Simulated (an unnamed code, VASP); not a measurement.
## Two plane-wave programs on Nb

```
Nb
1.0
     0.00000    2.92640    2.92640
     2.92640    0.00000    2.92640
     2.92640    2.92640    0.00000
Nb
2
Direct
  0.00000 0.00000 0.00000
  0.25000 0.25000 0.25000
```

Change from the starting cell: volume scaled by 0.97, PAW files.

Alike in both runs: task electric field gradients; functional PBE; k mesh 11 × 11 × 11; occupations fermi-dirac, width 0.08 eV; no spin polarisation.

|  | VASP | unnamed code |
| --- | --- | --- |
| version | VASP 6.6.1 | unnamed code |
| potentials or method | VASP PAW PBE potentials, release 64 (Nb_sv) | PAW with the unnamed code's default frozen-core files, scalar-relativistic |
| plane-wave cutoff (eV) | 520 | 420 |
| valence electrons in the cell | 26 | 26 |

|  | VASP | unnamed code | unnamed code less VASP |
| --- | --- | --- | --- |
| pressure (GPa) | 2.1 | 2.1 | -0.01 |
